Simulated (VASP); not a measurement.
# Si2Ge (I4/mmm) in VASP: relaxation of cell and atoms with PBE

Aim: the relaxation of cell and atoms of Si2Ge with PBE.

Program: VASP 6.6.1. These are calculated values, not measurements. Logs are shortened: lines on timing, memory, paths and dates and some standing lists are left out, and cuts for length are marked.

## (1) The cell of the first run

Symmetry: I4/mmm, No. 139, tetragonal system. The conventional cell has a = 4.272 Å, b = 4.272 Å, c = 5.400 Å, α = 90.00°, β = 90.00°, γ = 90.00°. Si (site symmetry -4m2) has 4 Ge at 2.53 Å and 6 Si at 2.70 to 3.02 Å within 3.3 Å. Ge (site symmetry 4/mmm) has 8 Si at 2.53 Å within 3.3 Å.

The cell was generated, and may not be a known phase.

## (2) Relaxation of cell and atoms, PBE

The input, INCAR:

```
SYSTEM = Si2Ge
PREC     = Accurate       ! precision mode
ENCUT    = 500            ! plane-wave cutoff, eV
EDIFF    = 1E-7           ! SCF threshold, eV
ISMEAR   = 0              ! smearing method
SIGMA    = 0.2            ! smearing width, eV
LREAL    = .False.        ! projectors in reciprocal space
LASPH    = .True.         ! aspherical terms in the spheres
NELM     = 120            ! most SCF steps
ALGO     = Normal         ! electronic algorithm
ISIF     = 3              ! what is computed and relaxed
LWAVE    = .False.        ! write WAVECAR
LCHARG   = .False.        ! write CHGCAR
GGA      = PE             ! functional
IBRION   = 2              ! ionic algorithm
NSW      = 36             ! ionic steps
EDIFFG   = -0.08          ! ionic threshold
GGA_COMPAT= .False.      
NELMIN   = 4
```

The input, KPOINTS:

```
Automatic mesh
0
Gamma
  6 6 6
  0 0 0
```

The input, POSCAR:

```
Si2Ge
1.0
   -2.1358722900      2.1358722900      2.7001375600
    2.1358722900     -2.1358722900      2.7001375600
    2.1358722900      2.1358722900     -2.7001375600
Si Ge
2 1
Direct
    0.7500000000      0.2500000000      0.5000000000
    0.2500000000      0.7500000000      0.5000000000
    0.0000000000      0.0000000000      0.0000000000
```

Potentials or basis: VASP PAW PBE potentials, release 64 (Si, Ge_d).

On the command line:

```
$ cat potpaw_PBE.64/Si/POTCAR potpaw_PBE.64/Ge_d/POTCAR > POTCAR
$ mpirun -np 1 vasp_std > vasp.out
```

OUTCAR:

```text
SYSTEM = Si2Ge
   PREC = Accurate
   ENCUT = 500
   EDIFF = 1E-7
   ISMEAR = 0
   LREAL = .False.
   LASPH = .True.
   NELM = 120
   ISIF = 3
   GGA = PE
   IBRION = 2
   NSW = 36
   EDIFFG = -0.08
   NELMIN = 4

 ion  position               nearest neighbor table
   1  0.750  0.250  0.500-   3 2.53   3 2.53   3 2.53   3 2.53   2 2.70   2 2.70   2 3.02   2 3.02
                             2 3.02   2 3.02
   2  0.250  0.750  0.500-   3 2.53   3 2.53   3 2.53   3 2.53   1 2.70   1 2.70   1 3.02   1 3.02
                             1 3.02   1 3.02
   3  0.000  0.000  0.000-   1 2.53   2 2.53   1 2.53   2 2.53   1 2.53   2 2.53   1 2.53   2 2.53

  LATTYP: Found a body centered tetragonal cell.
 ALAT       =     4.2717445800
 C/A-ratio  =     1.2641849293

  Lattice vectors:

 A1 = (  -2.1358722900,   2.1358722900,   2.7001375600)
 A2 = (   2.1358722900,  -2.1358722900,   2.7001375600)
 A3 = (   2.1358722900,   2.1358722900,  -2.7001375600)

Analysis of symmetry for initial positions (statically):
=====================================================================
 Subroutine PRICEL returns:
 Original cell was already a primitive cell.

 Routine SETGRP: Setting up the symmetry group for a
 body centered tetragonal supercell.

 Subroutine GETGRP returns: Found 16 space group operations
 (whereof 16 operations were pure point group operations)
 out of a pool of 16 trial point group operations.

The static configuration has the point symmetry D_4h.

Analysis of symmetry for dynamics (positions and initial velocities):
=====================================================================
 Subroutine PRICEL returns:
 Original cell was already a primitive cell.

 Routine SETGRP: Setting up the symmetry group for a
 body centered tetragonal supercell.

 Subroutine GETGRP returns: Found 16 space group operations
 (whereof 16 operations were pure point group operations)
 out of a pool of 16 trial point group operations.

The dynamic configuration has the point symmetry D_4h.

 Subroutine INISYM returns: Found 16 space group operations
 (whereof 16 operations are pure point group operations),
 and found     1 'primitive' translations

----------------------------------------------------------------------------------------

                                     Primitive cell

  volume of cell :      49.2716

  direct lattice vectors                    reciprocal lattice vectors
    -2.135872290  2.135872290  2.700137560     0.000000000  0.234096393  0.185175751
     2.135872290 -2.135872290  2.700137560     0.234096393  0.000000000  0.185175751
     2.135872290  2.135872290 -2.700137560     0.234096393  0.234096393  0.000000000

  length of vectors
     4.051498947  4.051498947  4.051498947     0.298481457  0.298481457  0.331062295

[... 110 lines left out ...]
   IVDW    =     0    specifies the selected vdW correction
   LEPSILON=     F    determine dielectric tensor
   LRPA    =     F    only Hartree local field effects (RPA)
 conjugate gradient relaxation of ions
 non-spin polarized calculation
 Gauss-broadening in eV      SIGMA  =   0.20
  energy-cutoff  :      500.00
  volume of cell :       49.27
 maximum number of plane-waves:      1289
 NGX is ok and might be reduce to    30

--------------------------------------- Ionic step        1  -------------------------------------------

 number of electron      21.9999982 magnetization

 Free energy of the ion-electron system (eV)
  ---------------------------------------------------
  ext. energy  EPLUGINS =         0.00000000
  ---------------------------------------------------
  free energy    TOTEN  =       -13.15463820 eV

  energy without entropy =      -13.12242492  energy(sigma->0) =      -13.13853156

------------------------ aborting loop because EDIFF is reached ----------------------------------------

  FORCE on cell =-STRESS in cart. coord.  units (eV):
  Direction    XX          YY          ZZ          XY          YZ          ZX
  --------------------------------------------------------------------------------------
  -------------------------------------------------------------------------------------
  Total        4.5907104      4.5907104      3.0607204      0.0000000     -0.0000000      0.0000000
  in kB      149.2773898    149.2773898     99.5262867      0.0000000     -0.0000000      0.0000000
  external PRESSURE =     132.6936888 kB  Pullay stress =       0.0000000 kB
[... 283 lines left out ...]
--------------------------------------- Ionic step        9  -------------------------------------------

 number of electron      22.0000009 magnetization

 Free energy of the ion-electron system (eV)
  ---------------------------------------------------
  ext. energy  EPLUGINS =         0.00000000
  ---------------------------------------------------
  free energy    TOTEN  =       -13.57302145 eV

  energy without entropy =      -13.54296169  energy(sigma->0) =      -13.55799157

 E-fermi :   6.7538     XC(G=0): -10.2467

 val. band max:        6.7495795666   @ k =   0.5000   0.3333  -0.0000
 cond. band min:       6.7923460644   @ k =   0.1667   0.1667   0.0000
 fundamental gap:      0.0427664978
 Fermi energy:         6.7538054635

 k-point     1 :       0.0000    0.0000    0.0000
  band No.  band energies     occupation
      1     -17.9685      2.00000
      2     -17.9471      2.00000
      3     -17.9367      2.00000
      4     -17.9367      2.00000
      5     -17.9124      2.00000
      6      -6.2679      2.00000
      7       3.6749      2.00000
      8       4.1881      2.00000
      9       4.2227      2.00000
     10       4.7082      2.00000
     11       4.7082      2.00000
     12       6.4983      1.92921
     13       6.4983      1.92921
     14       6.6274      1.62866
[... 401 lines left out ...]
      2     -17.9453      2.00000
      3     -17.9341      2.00000
      4     -17.9337      2.00000
      5     -17.9133      2.00000
      6      -4.8657      2.00000
      7      -0.6523      2.00000
      8       1.4833      2.00000
      9       2.5543      2.00000
     10       4.1486      2.00000
     11       5.7679      2.00000
     12       7.0771      0.02225
     13       7.9120      0.00000
     14       9.8770      0.00000
     15      10.7394      0.00000

 [... further k-points ...]

------------------------ aborting loop because EDIFF is reached ----------------------------------------

  FORCE on cell =-STRESS in cart. coord.  units (eV):
  Direction    XX          YY          ZZ          XY          YZ          ZX
  --------------------------------------------------------------------------------------
  -------------------------------------------------------------------------------------
  Total        0.2180612      0.2180612      0.2180253      0.0000000     -0.0000000      0.0000000
  in kB        6.0943312      6.0943312      6.0933298      0.0000000     -0.0000000      0.0000000
  external PRESSURE =       6.0939974 kB  Pullay stress =       0.0000000 kB
[... 18 lines left out ...]
  FREE ENERGIE OF THE ION-ELECTRON SYSTEM (eV)
  ---------------------------------------------------
  free  energy   TOTEN  =       -13.5730214517 eV

  energy  without entropy=      -13.5429616943  energy(sigma->0) =      -13.55799157

 reached required accuracy - stopping structural energy minimisation
```

OSZICAR:

```text
N       E                     dE             d eps       ncg     rms          rms(c)
DAV:   1     0.113194219096E+03    0.11319E+03   -0.11088E+04   949   0.282E+03
DAV:   2    -0.792580512876E+00   -0.11399E+03   -0.11195E+03   977   0.518E+02
DAV:   3    -0.129850525559E+02   -0.12192E+02   -0.12043E+02  1201   0.103E+02
DAV:   4    -0.132434915251E+02   -0.25844E+00   -0.25831E+00  1068   0.156E+01
[... 87 lines left out ...]
DAV:   3    -0.135730242677E+02    0.73175E-03   -0.10625E-03  1392   0.363E-01    0.155E-02
DAV:   4    -0.135730216667E+02    0.26010E-05   -0.11352E-04  1089   0.120E-01    0.116E-02
DAV:   5    -0.135730216200E+02    0.46789E-07   -0.36974E-06  1281   0.172E-02    0.535E-03
DAV:   6    -0.135730214727E+02    0.14726E-06   -0.36868E-07  1018   0.437E-03    0.497E-04
DAV:   7    -0.135730214517E+02    0.20959E-07   -0.53393E-08   541   0.416E-03
   9 F= -.13573021E+02 E0= -.13557992E+02  d E =-.933032E-01
```

Run time: 2.3 min. Hardware: 1 thread of Intel Xeon 8481C, shared host; peak memory 0.18 GiB.

What came out:

```yaml
Free_energy: -13.5730 eV
Relaxed_volume: 19.11 Å³/atom
Relaxed_cell: a = 4.213 Å, b = 4.213 Å, c = 4.213 Å, α = 111.68°, β = 111.68°, γ = 105.15°
Space_group_after_relaxing_to_0.1_Å: I4/mmm (No. 139)
Energy_gained_by_relaxing: 139.5 meV/atom
Ionic_steps: 9
Pressure_after_relaxing: 0.6 GPa
Band_gap_on_the_k_mesh: zero (bands 11 and 12 overlap by 2.30 eV)
```

The path:
```tsv
step	energy change (eV)	largest force (eV/Å)	pressure (GPa)	volume (Å³)
1	0.0000	0.0000	13.27	49.27
2	-0.3146	0.0000	-2.12	59.61
3	-0.3251	0.0000	-0.22	57.78
4	-0.3251	0.0000	-0.41	57.96
5	-0.3445	0.0000	-0.50	57.91
6	-0.3978	0.0000	-0.25	57.69
7	-0.4007	0.0000	1.75	56.91
8	-0.4181	0.0000	0.73	57.29
9	-0.4184	0.0000	0.61	57.33
```

Final structure:
```cif
data_structure
_symmetry_space_group_name_H-M 'P 1'
_symmetry_Int_Tables_number 1
_cell_length_a 4.2132
_cell_length_b 4.2132
_cell_length_c 4.2132
_cell_angle_alpha 111.675
_cell_angle_beta 111.675
_cell_angle_gamma 105.148
_cell_volume 57.33
loop_
_atom_site_label
_atom_site_type_symbol
_atom_site_fract_x
_atom_site_fract_y
_atom_site_fract_z
_atom_site_occupancy
Si1 Si 0.75000 0.25000 0.50000 1
Si2 Si 0.25000 0.75000 0.50000 1
Ge1 Ge 0.00000 0.00000 0.00000 1
```

Caveat: the volume moved by over 15 % at a fixed basis, so the end points are rough.

The gap in the log of VASP goes by the Fermi energy; the results here count the filled bands.